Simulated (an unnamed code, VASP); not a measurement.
# One calculation of Hg, two programs

The input INCAR:

```
  PREC = Accurate
  ENCUT = 520
  EDIFF = 1E-6
  ISMEAR = 0
  SIGMA = 0.3
  LREAL = False
  LASPH = True
  NELM = 80
  ALGO = Normal
  ISIF = 2
  LWAVE = False
  LCHARG = True
  LELF = True
  LVHAR = True
  NBANDS = 12
```

The input KPOINTS:

```
regular mesh
0
Gamma
  11 11 11
```

The input POSCAR:

```
Hg
1.0
    1.7463233735      1.0082402698      2.1478810803
   -1.7463233735      1.0082402698      2.1478810803
    0.0000000000     -2.0164805396      2.1478810803
Hg
1
Direct
    0.0000000000      1.0000000000      0.0000000000
```

Input for the unnamed code:

```yaml
crystal:
  lattice:
    - [1.7463233735, 1.0082402698, 2.1478810803]
    - [-1.7463233735, 1.0082402698, 2.1478810803]
    - [0.0, -2.0164805396, 2.1478810803]
  atoms:
    - { symbol: Hg, position: [0.0, 1.0, 0.0] }
hamiltonian:
  xc: lda
  pseudopotentials:
    kind: paw
    paw:
      Hg: "pseudopotentials/Hg.paw"
basis:
  ecutwfc: 420
  fft_grid_basis: typed
kpoints:
  mp_grid: { grid: [11, 11, 11], shift: [0, 0, 0] }
magnetization:
  spin_polarized: false
scf:
  occupations: { method: gaussian, width: 0.3 }
  lower_state_search: "off"
output:
  stress: true
```

Alike in both runs: task single point; functional LDA; k mesh 11 × 11 × 11; occupations gaussian, width 0.3 eV; no spin polarisation.

|  | VASP | unnamed code |
| --- | --- | --- |
| version | VASP 6.6.1 | unnamed code |
| potentials or method | VASP PAW LDA potentials, release 64 (Hg), cutoff 520 eV | plane waves (420 eV) with PAW, scalar-relativistic |
| valence electrons in the cell | 12 | 20 |

```tsv
	VASP	unnamed code	unnamed code less VASP
pressure (GPa)	0.7	0.0	-0.74
traceless stress, the component that is largest in VASP (GPa)	0.27	-0.06	-0.330
```

LDA's correlation is that of Perdew and Zunger in VASP and of Perdew and Wang (1992) in the unnamed code. VASP's potentials hold 12 valence electrons a cell and the unnamed code's 20, so a difference there can come from the potentials and not from the codes.

Neither program's run includes spin-orbit coupling.

How long it took:

|  | unnamed code | VASP |
| --- | --- | --- |
| wall time | 0.95 s | not given |
| run on | 2 threads | 1 core |
| processor | Arm Neoverse V2 | Intel Xeon 8259CL |
| launch command | `dft run input.yaml --threads 2 --pin off --max-ram 5120MiB --backend cpu --events-out ev --progress --plain --runs-dir out` | `mpirun -np 1 vasp_std > vasp.out` |

Each time is that of a single run on a shared host, so it is rough. A run may also have computed things that aren't shown. The unnamed code was a development build.
